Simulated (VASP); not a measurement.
## BiB: single point with PBE0

Crystal: BiB.

```
B Bi
1.0
     0.00000    2.74487    2.74487
     2.74487    0.00000    2.74487
     2.74487    2.74487    0.00000
B Bi
1 1
Direct
  0.00000 0.00000 0.00000
  0.25000 0.25000 0.25000
```

```yaml
Program: VASP 6.6.1
Task: single point
Functional: PBE0
Potentials_or_basis: VASP PAW PBE potentials, release 64 (B, Bi_d)
Cutoff: 520 eV
k_mesh: 6 × 6 × 6
Occupations: gaussian, width 0.01 eV
Spin: no spin polarisation
```

* Pressure: -2.1 GPa
* Band gap on the k mesh: 1.54 eV

Levels at points of the mesh, in eV from the valence-band top:
| k point | band 5 | band 6 | band 7 | band 8 | band 9 | band 10 | band 11 | band 12 | band 13 | band 14 |
| --- | --- | --- | --- | --- | --- | --- | --- | --- | --- | --- |
| (0.00, 0.00, 0.00) | -25.07 | -15.63 | 0.00 | 0.00 | 0.00 | 1.54 | 4.09 | 4.09 | 4.09 | 7.67 |
| (0.50, 0.00, 0.00) | -25.05 | -13.27 | -8.68 | -1.80 | -1.80 | 1.58 | 5.56 | 5.56 | 7.59 | 10.14 |
| (0.50, 0.50, 0.00) | -25.04 | -12.16 | -8.90 | -3.88 | -3.88 | 1.97 | 2.14 | 10.21 | 10.63 | 10.63 |

Run time: 89 min on 1 thread of Intel Xeon 8259CL, on a shared host, peak memory 0.19 GiB.

Caveat: the structure was generated, so it needn't be the stable form of BiB; the PAW data sets were made with another functional, which shifts forces and pressure a little; spin-orbit coupling is left out, which moves the levels of the heavy elements. A k mesh can miss the band edges.
